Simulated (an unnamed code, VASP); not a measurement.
# K3I2Br in VASP and in the unnamed code

```
K I Br
1.0
     4.82880    0.00000    0.00000
    -2.41440    4.18186    0.00000
     0.00000    0.00000   12.49350
K I Br
3 2 1
Cartesian
  0.0000 0.0000 6.2467
  0.0000 2.7879 1.9024
  2.4144 1.3940 10.5911
  0.0000 2.7879 8.4206
  2.4144 1.3940 4.0729
  0.0000 0.0000 0.0000
```

Alike in both runs: functional LDA; k mesh 6 × 6 × 2; occupations gaussian, width 0.05 eV; no spin polarisation.

The unnamed code relaxed the structure, and its values are those at the end. VASP's run is a single point on that final structure, the one shown.

```csv
,VASP,unnamed code
version,VASP 6.6.1,unnamed code
potentials or method,"VASP PAW LDA potentials, release 64 (K_sv, I, Br)","scalar-relativistic, plane waves, PAW"
plane-wave cutoff (eV),520,420
valence electrons in the cell,48,68
```

|  | VASP | unnamed code | unnamed code less VASP |
| --- | --- | --- | --- |
| gap on the k mesh at the Fermi level (eV) | 3.38 | 3.37 | -0.008 |
| least direct gap on the mesh (eV) | 3.38 | 3.37 | -0.008 |
| pressure (GPa) | -1.6 | -1.6 | -0.03 |

LDA's correlation is that of Perdew and Zunger in VASP and of Perdew and Wang (1992) in the unnamed code. VASP's potentials hold 48 valence electrons a cell and the unnamed code's 68, so a difference there can come from the potentials and not from the codes. The unnamed code's warnings: stress scf threshold loose.

Spin-orbit coupling is off throughout.

Cost of the runs:

|  | VASP | unnamed code |
| --- | --- | --- |
| wall time | not given | 29 s |
| run on | 1 core | 1 thread |
| processor | Intel Xeon Platinum 8488C (Sapphire Rapids) | Intel Xeon at 2.7 GHz |
| launch command | `mpirun -np 1 vasp_std > vasp.out` | `dft run input.yaml --threads 1 --pin off --max-ram 2048MiB --backend cpu --events-out ev --progress --plain --runs-dir out` |

Each time is that of a single run on a shared host, so it is rough. The unnamed code's time covers its whole relaxation, of 3 steps. The unnamed code was a development build.
